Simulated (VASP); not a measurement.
# Al48O71 (a cell with a defect) in VASP: a series of runs

Al48O71 (a cell with a defect) is run at these levels: PBEsol; tasks: single point, relaxation of the atoms.

Everything below comes from runs of VASP 6.6.1. Logs are shortened: lines on timing, memory, paths and dates and some standing lists are left out, and cuts for length are marked.

**1. The cell of the first run**

The cell holds a defect, 119 atoms: a = 9.548 Å, b = 9.548 Å, c = 13.014 Å, α = 90.00°, β = 90.00°, γ = 120.00°.

**2. Single point, PBEsol**

File INCAR:

```
SYSTEM = Al48O71
PREC     = Accurate       ! precision mode
ENCUT    = 520            ! plane-wave cutoff, eV
EDIFF    = 1E-6           ! SCF threshold, eV
ISMEAR   = -1             ! smearing method
SIGMA    = 0.05           ! smearing width, eV
LREAL    = Auto         
LASPH    = .TRUE.         ! aspherical terms in the spheres
NELM     = 80             ! most SCF steps
ALGO     = Normal         ! electronic algorithm
ISIF     = 2              ! what is computed and relaxed
LWAVE    = .FALSE.        ! write WAVECAR
LCHARG   = .TRUE.         ! write CHGCAR
GGA      = PS             ! functional
LELF     = .TRUE.         ! ELF
LVHAR    = .TRUE.       
NBANDS   = 350            ! bands
ISYM     = 0            
LUSENCCL = .FALSE.
```

File KPOINTS:

```
Automatic mesh
0
Gamma
  1 1 1
  0.25 0.25 0.25
```

File POSCAR:

```
Al48O71
1.0
    9.5478620000      0.0000000000      0.0000000000
   -4.7739310000      8.2686910000      0.0000000000
    0.0000000000      0.0000000000     13.0135760000
Al O
48 71
Direct
    0.3336740000      0.1670850000      0.1854700000
    0.3336710000      0.6670520000      0.1854000000
    0.8336200000      0.1673430000      0.1855300000
    0.8333870000      0.6667350000      0.1855570000
    0.1671580000      0.3335850000      0.0186470000
    0.1670020000      0.8335410000      0.0188300000
[... 111 lines left out ...]
    0.6668620000      0.4863470000      0.9164220000
    0.6671990000      0.9864670000      0.9166510000
```

Potentials or basis: VASP PAW PBE potentials, release 64 (Al, O).

Started as:

```bash
> cat potpaw_PBE.64/Al/POTCAR potpaw_PBE.64/O/POTCAR > POTCAR
> mpirun -np 1 vasp_std > vasp.out
```

OUTCAR:

```text
SYSTEM = Al48O71
   PREC = Accurate
   ENCUT = 520
   EDIFF = 1E-6
   ISMEAR = -1
   LREAL = Auto
   LASPH = .TRUE.
   NELM = 80
   ISIF = 2
   GGA = PS
   ISYM = 0

 ion  position               nearest neighbor table
   1  0.334  0.167  0.185-  59 1.86  61 1.86  49 1.86  88 1.97  65 1.97  53 1.97  41 2.66  24 2.80
                            23 2.80  21 2.80  10 3.23   9 3.23  11 3.23
   2  0.334  0.667  0.185-  62 1.86  50 1.86  60 1.86  66 1.97  89 1.97  54 1.97  42 2.66  23 2.80
                            22 2.80  24 2.80  12 3.23  10 3.23   9 3.23
   3  0.834  0.167  0.186-  51 1.86  57 1.86  63 1.86  67 1.97  90 1.97  55 1.98  43 2.66  22 2.80
                            23 2.80  21 2.80  12 3.23   9 3.23  11 3.23
   4  0.833  0.667  0.186-  58 1.86  52 1.86  64 1.86  68 1.97  56 1.97  91 1.98  44 2.66  24 2.80
                            22 2.80  21 2.80  10 3.23  12 3.23  11 3.24
   5  0.167  0.334  0.019-  65 1.86  54 1.86  90 1.86 116 1.97  80 1.97 104 1.97  45 2.66  41 2.80
                            42 2.80  43 2.80  24 3.23  21 3.23  22 3.23
   6  0.167  0.834  0.019-  66 1.86  53 1.86  91 1.86 117 1.97 105 1.98  81 1.98  46 2.66  41 2.80
                            44 2.80  42 2.80  22 3.23  23 3.23  21 3.23
   7  0.667  0.334  0.019-  88 1.86  67 1.86  56 1.86  82 1.97 118 1.98 106 1.98  47 2.66  44 2.80
                            41 2.80  43 2.80  24 3.23  23 3.23  22 3.23
   8  0.667  0.834  0.019-  68 1.86  55 1.86  89 1.86 119 1.97 107 1.98  83 1.98  48 2.66  42 2.80
                            44 2.80  43 2.80  21 3.23  24 3.23  23 3.23
   9  0.167  0.334  0.315-  50 1.86  61 1.86  57 1.86 100 1.97  72 1.97  76 1.98  13 2.66  17 2.80
                            18 2.80  20 2.80   3 3.23   2 3.23   1 3.23
  10  0.167  0.834  0.314-  62 1.86  49 1.86  58 1.86 101 1.97  77 1.98  73 1.98  14 2.66  19 2.80
                            18 2.80  17 2.80   1 3.23   2 3.23   4 3.23
  11  0.667  0.333  0.316-  59 1.87  63 1.87  52 1.87  74 1.95  78 1.97 102 1.97  15 2.70  19 2.79
                            20 2.80  18 2.80   3 3.23   1 3.23   4 3.24
  12  0.667  0.834  0.314-  51 1.86  64 1.86  60 1.86  79 1.97 103 1.97  75 1.99  16 2.66  17 2.80
                            19 2.80  20 2.80   3 3.23   2 3.23   4 3.23
  13  0.167  0.333  0.519-  70 1.86  96 1.86  94 1.86  72 1.97  76 1.98 100 1.98   9 2.66  38 2.80
                            37 2.80  39 2.81  25 3.22  26 3.22  28 3.27
  14  0.167  0.834  0.519-  69 1.86  97 1.86  95 1.88  73 1.97 101 1.97  77 1.98  10 2.66  40 2.79
                            38 2.80  37 2.80  27 3.22  25 3.23  26 3.23
  15  0.666  0.343  0.523-  92 1.88  98 1.88  78 1.98 102 1.99  74 2.07  11 2.70  40 2.75  37 2.81
                            39 2.86  28 3.03  26 3.21  27 3.27
  16  0.667  0.834  0.519-  93 1.86  71 1.86  99 1.87 103 1.97  79 1.97  75 1.97  12 2.66  38 2.80
                            40 2.80  39 2.81  28 3.21  27 3.22  25 3.23
  17  0.000  0.001  0.352-  72 1.86  77 1.86 103 1.86  57 1.97  64 1.97  49 1.98  21 2.66   9 2.80
                            12 2.80  10 2.80  40 3.22  37 3.23  39 3.24
  18  0.000  0.500  0.352-  76 1.86  73 1.86 102 1.87  63 1.97  50 1.97  58 1.97  22 2.66   9 2.80
                            11 2.80  10 2.80  39 3.22  40 3.23  38 3.23
  19  0.501  0.001  0.352-  74 1.86 101 1.86  79 1.86  59 1.97  51 1.98  62 1.98  23 2.66  11 2.79
                            12 2.80  10 2.80  39 3.21  37 3.22  38 3.23
  20  0.500  0.500  0.352-  78 1.86 100 1.86  75 1.86  60 1.97  52 1.97  61 1.97  24 2.66   9 2.80
                            11 2.80  12 2.80  38 3.23  37 3.23  40 3.24
  21  0.000  0.000  0.148-  55 1.86  65 1.86  91 1.86  49 1.97  57 1.98  64 1.98  17 2.66   1 2.80
                             4 2.80   3 2.80   8 3.23   6 3.23   5 3.23
  22  0.000  0.500  0.148-  56 1.86  66 1.86  90 1.86  50 1.97  58 1.98  63 1.98  18 2.66   3 2.80
                             4 2.80   2 2.80   6 3.23   7 3.23   5 3.23
  23  0.500  0.000  0.148-  53 1.86  67 1.86  89 1.86  51 1.97  62 1.97  59 1.97  19 2.66   1 2.80
                             3 2.80   2 2.80   7 3.23   6 3.23   8 3.23
  24  0.500  0.500  0.148-  88 1.86  54 1.86  68 1.86  61 1.97  52 1.98  60 1.98  20 2.66   4 2.80
                             1 2.80   2 2.80   7 3.23   5 3.23   8 3.23
  25  0.000  0.001  0.648-  69 1.86  94 1.86  99 1.88 110 1.97 112 1.97  85 1.98  29 2.66  36 2.79
                            35 2.80  33 2.80  13 3.22  14 3.23  16 3.23
  26  0.000  0.500  0.648-  98 1.86  70 1.86  95 1.87 113 1.97  84 1.97 111 1.97  30 2.66  35 2.80
                            36 2.80  34 2.81  15 3.21  13 3.22  14 3.23
  27  0.500  1.000  0.648-  71 1.86  92 1.86  97 1.86 108 1.97  87 1.98 114 1.98  31 2.66  33 2.80
                            35 2.80  34 2.81  14 3.22  16 3.22  15 3.27
  28  0.509  0.500  0.644-  96 1.88  93 1.88  86 1.98 115 1.99 109 2.06  32 2.70  36 2.75  33 2.81
                            34 2.86  15 3.03  16 3.21  13 3.27
  29  0.001  0.000  0.852-  80 1.86 117 1.86 107 1.86 112 1.97  85 1.98 110 1.98  25 2.66  45 2.80
[... 108 lines left out ...]
 118  0.667  0.486  0.916-  44 1.86  32 1.87  47 1.97   7 1.98
 119  0.667  0.986  0.917-  31 1.86  43 1.86  48 1.97   8 1.97

IMPORTANT INFORMATION: All symmetrisations will be switched off!
NOSYMM: (Re-)initialisation of all symmetry stuff for point group C_1.

----------------------------------------------------------------------------------------

                                     Primitive cell

  volume of cell :    1027.4000

  direct lattice vectors                    reciprocal lattice vectors
     9.547862000  0.000000000  0.000000000     0.104735489  0.060469063 -0.000000000
    -4.773931000  8.268691000  0.000000000     0.000000000  0.120938127  0.000000000
     0.000000000  0.000000000 13.013576000     0.000000000 -0.000000000  0.076842829

  length of vectors
     9.547862000  9.547861962 13.013576000     0.120938126  0.120938127  0.076842829

  position of ions in fractional coordinates (direct lattice)
     0.333674000  0.167085000  0.185470000
     0.333671000  0.667052000  0.185400000
     0.833620000  0.167343000  0.185530000
     0.833387000  0.666735000  0.185557000
     0.167158000  0.333585000  0.018647000
     0.167002000  0.833541000  0.018830000
[... 111 lines left out ...]
     0.666862000  0.486347000  0.916422000
     0.667199000  0.986467000  0.916651000

  ion indices of the primitive-cell ions
   primitive index   ion index
                 1           1
                 2           2
                 3           3
                 4           4
                 5           5
                 6           6
[... 101 lines left out ...]
               108         108
               109         109
   k-points           NKPTS =      6   k-points in BZ     NKDIM =      6   number of bands    NBANDS=    350
   number of dos      NEDOS =    301   number of ions     NIONS =    119
   total plane-waves  NPLWV = 508032
   dimension x,y,z NGX =    72 NGY =   72 NGZ =   98
   dimension x,y,z NGXF=   144 NGYF=  144 NGZF=  196
   ions per type =              48  71
   NGX,Y,Z   is equivalent  to a cutoff of  12.54, 12.54, 12.52 a.u.
   NGXF,Y,Z  is equivalent  to a cutoff of  25.07, 25.07, 25.04 a.u.
 SYSTEM =  Al48O71
   PREC   = accura    normal or accurate (medium, high low for compatibility)
   ISTART =      0    job   : 0-new  1-cont  2-samecut
   ICHARG =      2    charge: 1-file 2-atom 10-const
   ISPIN  =      1    spin polarized calculation?
   LNONCOLLINEAR =      F non collinear calculations
   LSORBIT =      F    spin-orbit coupling
   LASPH  =      T    aspherical Exc in radial PAW
   ENCUT  =  520.0 eV  38.22 Ry    6.18 a.u.  17.75 17.75 24.20*2*pi/ulx,y,z
   NELM   =     80;   NELMIN=  2; NELMDL= -5     # of ELM steps
   EDIFF  = 0.1E-05   stopping-criterion for ELM
   LREAL  =      T    real-space projection
   EDIFFG = 0.1E-04   stopping-criterion for IOM
   NSW    =      0    number of steps for IOM
   IBRION =     -1    ionic relax: 0-MD 1-quasi-New 2-CG
   NFREE  =      0    steps in history (QN), initial steepest desc. (CG)
   ISIF   =      2    stress and relaxation
   ISYM   =      0    0-nonsym 1-usesym 2-fastsym
   POTIM  = 0.5000    time-step for ionic-motion
   TEBEG  =    0.0;   TEEND  =   0.0 temperature during run
   PSTRESS=    0.0 pullay stress
   NELECT =     570.0000    total number of electrons
   NUPDOWN=      -1.0000    fix difference up-down
   EMIN   =  10.00;   EMAX   =-10.00  energy-range for DOS
   EFERMI =   0.00;   METHOD = LEGACY
   ISMEAR =    -1;   SIGMA  =   0.05  broadening in eV -4-tet -1-fermi 0-gaus
   EFERMI_NEDOS =   21; number of points for ismear=-14 and -15
   IALGO  =     38    algorithm
   IMIX   =      4    mixing-type and parameters
     AMIX     =   0.40;   BMIX     =  1.00
     AMIX_MAG =   1.60;   BMIX_MAG =  1.00
  volume/ion in A,a.u.               =       8.63        58.26
  Fermi-wavevector in a.u.,A,eV,Ry     =   1.345199  2.542058 24.620571  1.809561
  Thomas-Fermi vector in A             =   2.473131
   LORBIT       =      0    0 simple, 1 ext, 2 COOP (PROOUT), +10 PAW based schemes
   GGA     = PS    functional components
   LHFCALC =     F    Hartree Fock is set to
   AEXX    =    0.0000 exact exchange contribution
   IVDW    =     0    specifies the selected vdW correction
   LEPSILON=     F    determine dielectric tensor
   LRPA    =     F    only Hartree local field effects (RPA)
 non-spin polarized calculation
  energy-cutoff  :      520.00
  volume of cell :     1027.40
 maximum number of plane-waves:     27659
 NGX is ok and might be reduce to    72

 number of electron     569.9999863 magnetization

 Free energy of the ion-electron system (eV)
  ---------------------------------------------------
  ext. energy  EPLUGINS =         0.00000000
  ---------------------------------------------------
  free energy    TOTEN  =      -931.98178172 eV

  energy without entropy =     -931.98178172  energy(sigma->0) =     -931.98178172

 E-fermi :   9.5863     XC(G=0): -11.8729

 val. band max:        8.2955612135   @ k =  -0.2500  -0.2500   0.2500
 cond. band min:      12.6767620603   @ k =   0.5000   0.2500   0.2500
 fundamental gap:      4.3812008469
 Fermi energy:         9.5862770543

 k-point     1 :       0.2500    0.2500    0.2500
  band No.  band energies     occupation
      1     -12.9881      2.00000
      2     -12.7678      2.00000
      3     -12.7229      2.00000
      4     -12.6926      2.00000
      5     -12.5126      2.00000
      6     -12.4852      2.00000
[... 1789 lines left out ...]
    296      15.0984      0.00000
    297      15.1046      0.00000
 [bands above 297 left out]

------------------------ aborting loop because EDIFF is reached ----------------------------------------

  FORCE on cell =-STRESS in cart. coord.  units (eV):
  Direction    XX          YY          ZZ          XY          YZ          ZX
  --------------------------------------------------------------------------------------
  -------------------------------------------------------------------------------------
  Total       -1.6006637     -0.2874562     -0.7761218      1.1340196     -0.4932706      0.8572934
  in kB       -2.4961525     -0.4482731     -1.2103219      1.7684452     -0.7692301      1.3369050
  external PRESSURE =      -1.3849159 kB  Pullay stress =       0.0000000 kB

 VOLUME and BASIS-vectors are now :
 -----------------------------------------------------------------------------
  energy-cutoff  :      520.00
  volume of cell :     1027.40
      direct lattice vectors                 reciprocal lattice vectors
     9.547862000  0.000000000  0.000000000     0.104735489  0.060469063 -0.000000000
    -4.773931000  8.268691000  0.000000000     0.000000000  0.120938127  0.000000000
     0.000000000  0.000000000 13.013576000     0.000000000 -0.000000000  0.076842829

 POSITION                                       TOTAL-FORCE (eV/Angst)
 -----------------------------------------------------------------------------------
      2.38822      1.38157      2.41363        -0.004147      0.000905     -0.004181
      0.00138      5.51565      2.41272        -0.000779      0.001297     -0.002292
      7.16040      1.38371      2.41441        -0.003092      0.002044     -0.003190
      4.77412      5.51303      2.41476        -0.002478      0.000183     -0.001745
      0.00349      2.75831      0.24266        -0.001143      0.002865     -0.000597
     -2.38476      6.89229      0.24505         0.000005      0.004506     -0.001117
[... 111 lines left out ...]
      4.04532      4.02145     11.92593         0.000166     -0.005659      0.000598
      1.66100      8.15679     11.92891         0.000669     -0.003829      0.001811
 -----------------------------------------------------------------------------------
    total drift:                               -0.014317     -0.023211     -0.004923

  FREE ENERGIE OF THE ION-ELECTRON SYSTEM (eV)
  ---------------------------------------------------
  free  energy   TOTEN  =      -931.9817817164 eV

  energy  without entropy=     -931.9817817163  energy(sigma->0) =     -931.98178172
```

It took 8.5 min on 1 × NVIDIA H100 80GB with 1 thread of AMD EPYC 7R13 (Zen 3), shared host; peak memory 2.6 GiB.

What came out:

| Property | Result |
| --- | --- |
| Free energy | -931.9818 eV |
| Pressure | -0.1 GPa |
| Largest force | 0.031 eV/Å |
| Band gap on the k mesh | 4.38 eV |

Forces in eV/Å, atoms in the order of the input:
```
Al  -0.004  0.001 -0.004
Al  -0.001  0.001 -0.002
Al  -0.003  0.002 -0.003
Al  -0.002  0.000 -0.002
Al  -0.001  0.003 -0.001
Al   0.000  0.005 -0.001
Al   0.001  0.004 -0.002
Al   0.000  0.004 -0.001
Al   0.000 -0.001  0.003
Al   0.002 -0.003  0.004
Al   0.002 -0.003 -0.011
Al  -0.001 -0.001  0.003
Al  -0.013  0.003 -0.005
Al   0.010 -0.007 -0.001
Al   0.010  0.010 -0.005
Al  -0.003  0.004  0.002
Al   0.000  0.002 -0.001
Al  -0.001  0.003 -0.002
Al  -0.003 -0.005 -0.004
Al  -0.002  0.003 -0.003
Al   0.003  0.000  0.001
Al   0.003  0.000  0.001
Al   0.004 -0.002  0.001
Al   0.000  0.001  0.002
Al  -0.011  0.004  0.002
Al   0.002 -0.001  0.000
Al   0.007 -0.008  0.009
Al   0.006  0.012  0.000
Al  -0.004 -0.002 -0.004
Al  -0.005 -0.001 -0.001
Al  -0.003  0.000 -0.003
Al  -0.002  0.002  0.001
Al   0.000  0.005  0.002
Al   0.002  0.005 -0.006
Al  -0.002  0.004 -0.004
Al   0.001  0.003 -0.008
Al   0.003  0.003 -0.003
Al   0.003  0.001  0.003
Al   0.005  0.003  0.007
Al   0.007  0.000  0.007
Al   0.002 -0.002  0.002
Al   0.005 -0.003  0.002
Al   0.002 -0.001 -0.001
Al   0.003 -0.002  0.002
Al   0.002  0.000  0.003
Al   0.002 -0.001  0.001
Al   0.007 -0.001  0.001
Al   0.003  0.003  0.003
O   -0.005 -0.002 -0.002
O   -0.005 -0.002 -0.002
O   -0.005 -0.002 -0.001
O   -0.005 -0.001  0.000
O   -0.004  0.003 -0.001
O   -0.003  0.003  0.000
O   -0.003  0.003  0.000
O   -0.003  0.002 -0.002
O    0.004 -0.006  0.003
O    0.002 -0.003  0.003
O    0.004 -0.003  0.005
O    0.003 -0.004  0.003
O    0.006  0.006 -0.001
O    0.003  0.005  0.000
O    0.002  0.005  0.002
O    0.003  0.006  0.000
O    0.004 -0.001  0.004
O    0.003 -0.001  0.004
O    0.004 -0.001  0.004
O    0.003 -0.003  0.006
O    0.004  0.008  0.001
O    0.005  0.006  0.000
O    0.002  0.008  0.002
O    0.002  0.002 -0.002
O   -0.003  0.003 -0.007
O   -0.005  0.007  0.000
O   -0.003  0.003 -0.006
O    0.006 -0.002  0.001
O    0.003 -0.001  0.001
O    0.002 -0.004  0.003
O    0.004 -0.001 -0.001
O    0.003  0.006 -0.002
O    0.001  0.007 -0.002
O    0.004  0.006 -0.002
O    0.001  0.005 -0.001
O   -0.003  0.004  0.000
O   -0.001  0.005 -0.002
O   -0.004  0.000 -0.002
O   -0.002  0.003 -0.001
O   -0.005 -0.007  0.003
O   -0.004 -0.007  0.001
O   -0.004 -0.007  0.001
O   -0.004 -0.006  0.002
O   -0.026  0.018 -0.001
O   -0.007 -0.005  0.004
O    0.021 -0.014  0.004
O   -0.020  0.005  0.001
O    0.026 -0.016  0.003
O   -0.023  0.011 -0.004
O   -0.001 -0.007 -0.001
O    0.013 -0.014  0.001
O   -0.001 -0.007 -0.002
O   -0.005 -0.005  0.001
O   -0.005 -0.005  0.003
O   -0.003 -0.007 -0.003
O   -0.005  0.002 -0.002
O   -0.006  0.001 -0.003
O   -0.004  0.000 -0.003
O   -0.003  0.001 -0.004
O   -0.002  0.004  0.000
O    0.008  0.000  0.000
O    0.003 -0.001  0.004
O    0.003  0.000  0.000
O   -0.002 -0.008 -0.002
O   -0.002 -0.006  0.000
O   -0.007 -0.004  0.003
O   -0.004 -0.009 -0.002
O    0.001 -0.004  0.001
O    0.002 -0.004  0.002
O    0.000 -0.006  0.001
O    0.001 -0.004  0.002
```

Caveat: the PAW data sets were made with another functional, which shifts forces and pressure a little.

[end of part 1 of 3]
